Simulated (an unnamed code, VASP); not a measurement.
**SiC3 in VASP and in the unnamed code**

Contents of POSCAR:

```
SiC3
1.0
    2.7964006865      0.0000000000      0.0000000000
    0.0000000000      2.7964006865      0.0000000000
    0.0000000000      0.0000000000      4.0900436056
C Si
3 1
Direct
    0.5000000000      0.0000000000      0.7862689763
    0.5000000000      0.5000000000      0.0000000000
    0.0000000000      0.5000000000      0.2137310237
    0.0000000000      0.0000000000      0.5000000000
```

The input INCAR.step1:

```
SYSTEM = SiC3
PREC = Accurate ; ENCUT = 520
ISMEAR = 0 ; SIGMA = 0.01
LREAL = .False. ; LASPH = .True.
NELM = 80 ; NBANDS = 16
GGA = PE ; ALGO = Normal
EDIFF = 1E-4 ; LWAVE = .True.
LCHARG = .False.
```

INCAR.step2

```
SYSTEM = SiC3
PREC = Accurate ; ENCUT = 520
EDIFF = 1E-7 ; ISMEAR = 0
SIGMA = 0.01 ; LREAL = .False.
LASPH = .True. ; NELM = 80
ALGO = Normal ; ISIF = 2
LWAVE = .False. ; LCHARG = .False.
METAGGA = R2SCAN ; LMIXTAU = .True.
NBANDS = 16 ; ISTART = 1
```

Contents of KPOINTS:

```
Automatic mesh
0
Gamma
  10 10 6
  0 0 0
```

Input for the unnamed code:

```yaml
crystal:
  lattice:
    - [2.7964006865, 0.0, 0.0]
    - [0.0, 2.7964006865, 0.0]
    - [0.0, 0.0, 4.0900436056]
  atoms:
    - { symbol: C, position: [0.5, 0.0, 0.7862689763] }
    - { symbol: C, position: [0.5, 0.5, 0.0] }
    - { symbol: C, position: [0.0, 0.5, 0.2137310237] }
    - { symbol: Si, position: [0.0, 0.0, 0.5] }
kpoints:
  mp_grid: { grid: [10, 10, 6] }
  band_path:
    path:
      - [0.0, 0.0, 0.0]
      - [0.0, 0.5, 0.0]
      - [0.5, 0.5, 0.0]
      - [0.0, 0.0, 0.5]
      - [0.0, 0.5, 0.5]
      - [0.5, 0.5, 0.5]
      - [-0.003906, 0.0, 0.0]
      - [0.424479, 0.424479, 0.0]
    npoints: 1
hamiltonian:
  xc: r2scan
scf:
  occupations: { method: fixed }
  n_extra_bands: 5
output:
  forces: true
  stress: true
  eigenvalues: true
  write_density: true
  write_potential: true
  elf: true
  volumetric_format: npy
```

Alike in both runs: task single point; functional r2SCAN; k mesh 10 × 10 × 6; no spin polarisation.

```csv
,VASP,unnamed code
version,VASP 6.6.1,unnamed code
potentials or method,"VASP PAW PBE potentials, release 64 (C, Si)","plane waves, PAW"
plane-wave cutoff (eV),520,500
occupations,"gaussian, width 0.01 eV",fixed
valence electrons in the cell,16,16
```

|  | VASP | unnamed code | unnamed code less VASP |
| --- | --- | --- | --- |
| gap on the k mesh at the Fermi level (eV) | 1.68 | 1.67 | -0.008 |
| pressure (GPa) | 0.0 | 0.0 | -0.02 |
| traceless stress, the component that is largest in VASP (GPa) | -0.15 | 0.03 | +0.181 |
| rms of the force components (eV/Å) | 0.019 | 0.000 | -0.0182 |

VASP's potentials were made for PBE, not for r2SCAN. Atom by atom the forces differ by 0.019 eV/Å (rms over components).

Time and hardware:

- unnamed code: 3.2 s of wall time on 2 threads of an Intel Xeon 6975P-C (Granite Rapids), started by `dft run input.yaml --threads 2 --pin off --max-ram 2211MiB --backend cpu --events-out ev --progress --plain --runs-dir out`.

Each time is that of a single run on a host shared with other jobs, which can slow it. A run may also have computed things that aren't shown. The unnamed code was a development build.
